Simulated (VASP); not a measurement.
# N (P4_2/mnm) in VASP: elastic constants with PBEsol

Aim: the elastic constants of N with PBEsol.

Everything below comes from runs of VASP 6.6.1. Logs are shortened: lines on timing, memory, paths and dates and some standing lists are left out, and cuts for length are marked.

**1. The cell of the first run**

The structure is tetragonal, space group P4_2/mnm (No. 136). Conventional cell: a = 4.432 Å, b = 4.432 Å, c = 5.754 Å, α = 90.00°, β = 90.00°, γ = 90.00°. Within 1.5 Å of N (site symmetry m2m) lie 1 N at 1.10 Å.

**2. Elastic constants, PBEsol**

The input, INCAR:

```
  PREC = Accurate
  ENCUT = 600
  EDIFF = 1E-8
  ISMEAR = 0
  SIGMA = 0.01
  LREAL = F
  LASPH = T
  NELM = 60
  ALGO = Normal
  ISIF = 3
  LWAVE = F
  LCHARG = F
  GGA = PS
  IBRION = 6
  NFREE = 2
  POTIM = 0.015
  NSW = 1
```

The input, KPOINTS:

```
Automatic mesh
0
Gamma
  6 6 4
```

The input, POSCAR:

```
N
1.0
    4.4319577734      0.0000000000      0.0000000000
    0.0000000000      4.4319577734      0.0000000000
    0.0000000000      0.0000000000      5.7540845631
N
4
Direct
    0.9122658589      0.9122658589      0.0000000000
    0.5877341411      0.4122658589      0.5000000000
    0.0877341411      0.0877341411      0.0000000000
    0.4122658589      0.5877341411      0.5000000000
```

Potentials or basis: VASP PAW PBE potentials, release 64 (N).

The run is started by

```
$ cat potpaw_PBE.64/N/POTCAR > POTCAR
$ mpirun -np 1 vasp_std > vasp.out
```

OUTCAR:

```text
PREC = Accurate
   ENCUT = 600
   EDIFF = 1E-8
   ISMEAR = 0
   LREAL = F
   LASPH = T
   NELM = 60
   ISIF = 3
   GGA = PS
   IBRION = 6
   NFREE = 2
   POTIM = 0.015
   NSW = 1

 ion  position               nearest neighbor table
   1  0.912  0.912  0.000-   3 1.10
   2  0.588  0.412  0.500-   4 1.10
   3  0.088  0.088  0.000-   1 1.10
   4  0.412  0.588  0.500-   2 1.10

  LATTYP: Found a simple tetragonal cell.
 ALAT       =     4.4319577734
 C/A-ratio  =     1.2983166486

  Lattice vectors:

 A1 = (   4.4319577734,   0.0000000000,   0.0000000000)
 A2 = (   0.0000000000,   4.4319577734,   0.0000000000)
 A3 = (   0.0000000000,   0.0000000000,   5.7540845631)

Analysis of symmetry for initial positions (statically):
=====================================================================
 Subroutine PRICEL returns:
 Original cell was already a primitive cell.

 Routine SETGRP: Setting up the symmetry group for a
 simple tetragonal supercell.

 Subroutine GETGRP returns: Found 16 space group operations
 (whereof  8 operations were pure point group operations)
 out of a pool of 16 trial point group operations.

The static configuration has the point symmetry D_2h.
 The point group associated with its full space group is D_4h.

Analysis of symmetry for dynamics (positions and initial velocities):
=====================================================================
 Subroutine PRICEL returns:
 Original cell was already a primitive cell.

 Routine SETGRP: Setting up the symmetry group for a
 simple tetragonal supercell.

 Subroutine GETGRP returns: Found 16 space group operations
 (whereof  8 operations were pure point group operations)
 out of a pool of 16 trial point group operations.

The dynamic configuration has the point symmetry D_2h.
 The point group associated with its full space group is D_4h.

 Subroutine INISYM returns: Found 16 space group operations
 (whereof  8 operations are pure point group operations),
 and found     1 'primitive' translations

----------------------------------------------------------------------------------------

                                     Primitive cell

  volume of cell :     113.0232

  direct lattice vectors                    reciprocal lattice vectors
     4.431957773  0.000000000  0.000000000     0.225633919  0.000000000  0.000000000
     0.000000000  4.431957773  0.000000000     0.000000000  0.225633919  0.000000000
     0.000000000  0.000000000  5.754084563     0.000000000  0.000000000  0.173789591

  length of vectors
     4.431957773  4.431957773  5.754084563     0.225633919  0.225633919  0.173789591

  position of ions in fractional coordinates (direct lattice)
     0.912265859  0.912265859  0.000000000
     0.587734141  0.412265859  0.500000000
     0.087734141  0.087734141  0.000000000
     0.412265859  0.587734141  0.500000000

  ion indices of the primitive-cell ions
   primitive index   ion index
                 1           1
                 2           2
                 3           3
                 4           4

----------------------------------------------------------------------------------------

 KPOINTS: Automatic mesh

Automatic generation of k-mesh.
 Grid dimensions read from file:
 generate k-points for:    6    6    4

[... 121 lines left out ...]
  Total        1.8356282      1.8356282     -0.0936055      0.0000000      0.0000000      0.0000000
  in kB       26.0212303     26.0212303     -1.3269194      0.0000000      0.0000000      0.0000000
  external PRESSURE =      16.9051804 kB  Pullay stress =       0.0000000 kB
[... 95 lines left out ...]
  FREE ENERGIE OF THE ION-ELECTRON SYSTEM (eV)
  ---------------------------------------------------
  free  energy   TOTEN  =       -34.1178613168 eV

  energy  without entropy=      -34.1178613168  energy(sigma->0) =      -34.11786132

[... ionic steps 4 to 14 ...]

--------------------------------------- Ionic step       15  -------------------------------------------

 number of electron      19.9999999 magnetization

------------------------ aborting loop because EDIFF is reached ----------------------------------------
[... 71 lines left out ...]
--------------------------------------- Ionic step       17  -------------------------------------------

 number of electron      19.9999999 magnetization

 Free energy of the ion-electron system (eV)
  ---------------------------------------------------
  ext. energy  EPLUGINS =         0.00000000
  ---------------------------------------------------
  free energy    TOTEN  =       -34.15685676 eV

  energy without entropy =      -34.15685676  energy(sigma->0) =      -34.15685676

 E-fermi :  -7.1812     XC(G=0):  -5.5750

 val. band max:       -7.2472845122   @ k =   0.5000   0.5000   0.5000
 cond. band min:       0.0871974687   @ k =   0.0000   0.0000   0.0000
 fundamental gap:      7.3344819808
 Fermi energy:        -7.1812217469

 k-point     1 :       0.0000    0.0000    0.0000
  band No.  band energies     occupation
      1     -25.5820      2.00000
      2     -25.5571      2.00000
      3     -10.5140      2.00000
      4     -10.5132      2.00000
      5      -9.0860      2.00000
      6      -8.7898      2.00000
      7      -8.7890      2.00000
      8      -8.7297      2.00000
      9      -7.8437      2.00000
     10      -7.3373      2.00000
     11       0.0872      0.00000
     12       0.7114      0.00000
     13       0.9463      0.00000
     14       0.9479      0.00000
[... 377 lines left out ...]
      1     -25.5659      2.00000
      2     -25.5643      2.00000
      3     -10.6384      2.00000
      4     -10.6335      2.00000
      5      -8.9845      2.00000
      6      -8.9811      2.00000
      7      -8.7814      2.00000
      8      -8.7808      2.00000
      9      -7.4099      2.00000
     10      -7.4060      2.00000
     11       0.5346      0.00000
     12       0.5395      0.00000
     13       1.0077      0.00000
     14       1.0176      0.00000

 [... further k-points ...]

------------------------ aborting loop because EDIFF is reached ----------------------------------------

  FORCE on cell =-STRESS in cart. coord.  units (eV):
  Direction    XX          YY          ZZ          XY          YZ          ZX
  --------------------------------------------------------------------------------------
  -------------------------------------------------------------------------------------
  Total        1.8262956      1.8262956     -0.0930810     -0.0094015      0.0184872      0.0184872
  in kB       25.8889357     25.8889357     -1.3194840     -0.1332722      0.2620687      0.2620679
  external PRESSURE =      16.8194625 kB  Pullay stress =       0.0000000 kB
[... 19 lines left out ...]
  FREE ENERGIE OF THE ION-ELECTRON SYSTEM (eV)
  ---------------------------------------------------
  free  energy   TOTEN  =       -34.1568567615 eV

  energy  without entropy=      -34.1568567615  energy(sigma->0) =      -34.15685676

 INTERNAL STRAIN TENSORS FROM STRAINED CELLS
 ============================================

 INTERNAL STRAIN TENSOR FOR ION    1 for displacements in x,y,z  (eV/Angst):
          X           Y           Z          XY          YZ          ZX
  --------------------------------------------------------------------------------
  x    63.64639    64.88753    -0.14020    65.06376    -0.00011    -0.00006
  y    64.88761    63.64634    -0.14020    63.76722    -0.00011    -0.00004
  z     0.00000    -0.00000    -0.00000     0.00000    -1.23706     0.01875

 INTERNAL STRAIN TENSORS FROM DISPLACED ATOMS
 ============================================

 INTERNAL STRAIN TENSOR FOR ION    1 for displacements in x,y,z  (eV/Angst):
          X           Y           Z          XY          YZ          ZX
  --------------------------------------------------------------------------------
  x    62.35102    64.91535    -0.12742    63.74508     0.00000     0.00000
  y    64.91535    62.35102    -0.12742    63.74507     0.00000     0.00000
  z     0.00000     0.00000     0.00000     0.00000    -1.23295    -1.23295

 INTERNAL STRAIN TENSOR FOR ION    4 for displacements in x,y,z  (eV/Angst):
          X           Y           Z          XY          YZ          ZX
  --------------------------------------------------------------------------------
  x    62.35102    64.91535    -0.12742   -63.74508     0.00000     0.00000
  y   -64.91535   -62.35102     0.12742    63.74507     0.00000     0.00000
  z     0.00000     0.00000     0.00000     0.00000     1.23295    -1.23295

 Eigenvectors and eigenvalues of the dynamical matrix
 ----------------------------------------------------

   1 f  =   76.139155 THz   478.396422 2PiTHz 2539.728843 cm-1   314.886103 meV
             X         Y         Z           dx          dy          dz
      4.043124  4.043124  0.000000    -0.353553   -0.353553    0.000000
      2.604813  1.827145  2.877042    -0.353553    0.353553   -0.000000
      0.388834  0.388834  0.000000     0.353553    0.353553   -0.000000
      1.827145  2.604813  2.877042     0.353553   -0.353553   -0.000000
[... 71 lines left out ...]
  12 f/i=    7.499827 THz    47.122804 2PiTHz  250.167309 cm-1    31.016779 meV
             X         Y         Z           dx          dy          dz
      4.043124  4.043124  0.000000    -0.353553    0.353553   -0.000000
      2.604813  1.827145  2.877042     0.353553    0.353553    0.000000
      0.388834  0.388834  0.000000     0.353553   -0.353553    0.000000
      1.827145  2.604813  2.877042    -0.353553   -0.353553   -0.000000

--------------------------------------------------------------------------------------------------------

 ELASTIC MODULI CONTR FROM IONIC RELAXATION (kBar)
 Direction    XX          YY          ZZ          XY          YZ          ZX
 --------------------------------------------------------------------------------
 XX       -1383.5258  -1383.5258      2.7704      0.0000      0.0000     -0.0000
 YY       -1383.5258  -1383.5258      2.7704      0.0000      0.0000     -0.0000
 ZZ           2.7704      2.7704     -0.0055     -0.0000     -0.0000      0.0000
 XY           0.0000      0.0000     -0.0000  -1387.5630     -0.0000     -0.0000
 YZ           0.0000      0.0000     -0.0000     -0.0000      0.0000     -0.0000
 ZX          -0.0000     -0.0000      0.0000     -0.0000      0.0000      0.0000
 --------------------------------------------------------------------------------

 TOTAL ELASTIC MODULI (kBar)
 Direction    XX          YY          ZZ          XY          YZ          ZX
 --------------------------------------------------------------------------------
 XX          -8.5779     43.7768      2.7478      0.0000      0.0000     -0.0000
 YY          43.7768     -8.5779      2.7478      0.0000      0.0000     -0.0000
 ZZ           2.7478      2.7478      4.0209     -0.0000     -0.0000      0.0000
 XY           0.0000      0.0000     -0.0000     18.2864     -0.0000     -0.0000
 YZ           0.0000      0.0000     -0.0000     -0.0000    -10.4512     -0.0000
 ZX          -0.0000     -0.0000      0.0000     -0.0000      0.0000    -10.4511
 --------------------------------------------------------------------------------
```

Run time: 22 min. Hardware: 1 thread of Intel Xeon 8259CL, shared host; peak memory 0.36 GiB.

Results:

```yaml
Voigt_bulk_modulus: 3 GPa
Highest_phonon_frequency_at_Γ: 2540 cm⁻¹
Most_unstable_mode: 250i cm⁻¹
```

Phonon frequencies in cm⁻¹ (negative: imaginary):
```
              q point                                     frequencies
(0.000, 0.000, 0.000)  -250 -249 -249 -247 -4 -4 0 23 23 35 2539 2540
```

Elastic tensor in Voigt notation (GPa, in the Cartesian axes of the cell as first typed):
```
 2  7  2  0  0  0
 7  2  2  0  0  0
 2  2  0  0  0  0
 0  0  0 -1  0  0
 0  0  0  0 -1  0
 0  0  0  0  0  2
```

Clamped-ion elastic tensor (GPa):
```
140 145   1   0   0   0
145 140   1   0   0   0
  1   1   0   0   0   0
  0   0   0  -1   0   0
  0   0   0   0  -1   0
  0   0   0   0   0 141
```

Note on the elastic constants: the pressures along x, y and z are 2.6, 2.6 and −0.13 GPa, from the first "in kB" line of OUTCAR. VASP's IBRION = 6 tables leave the pressure out of the nine constants of the upper-left block (C11, C12, …, C33). This is a convention, and it matters only for a stressed cell: the moduli and the test of stability need the slopes of stress against strain, which include it. So each of those nine had the mean of the pressures along its two axes added, and the others, such as C44, are unchanged. For a stress that isn't hydrostatic this is approximate, and the constants may still be off by about 2.7 GPa. That makes C11 2 GPa in place of −1, and the Voigt bulk modulus 3 GPa in place of 1. The table in the OUTCAR excerpt is as VASP printed it.

Caveat: the cell is under stress, which shifts elastic constants; some modes are imaginary; the standard files for N, O and F lose accuracy on very short bonds; the elastic tensor has a negative eigenvalue, so either the cell is unstable as it stands or the mesh is too thin; this functional lacks dispersion, which holds the molecules together, so the pressure and a relaxed volume are unreliable; the PAW data sets were made with another functional, which shifts forces and pressure a little; this functional lacks dispersion, which binds layers or chains, so the pressure and a relaxed spacing across them are unreliable.
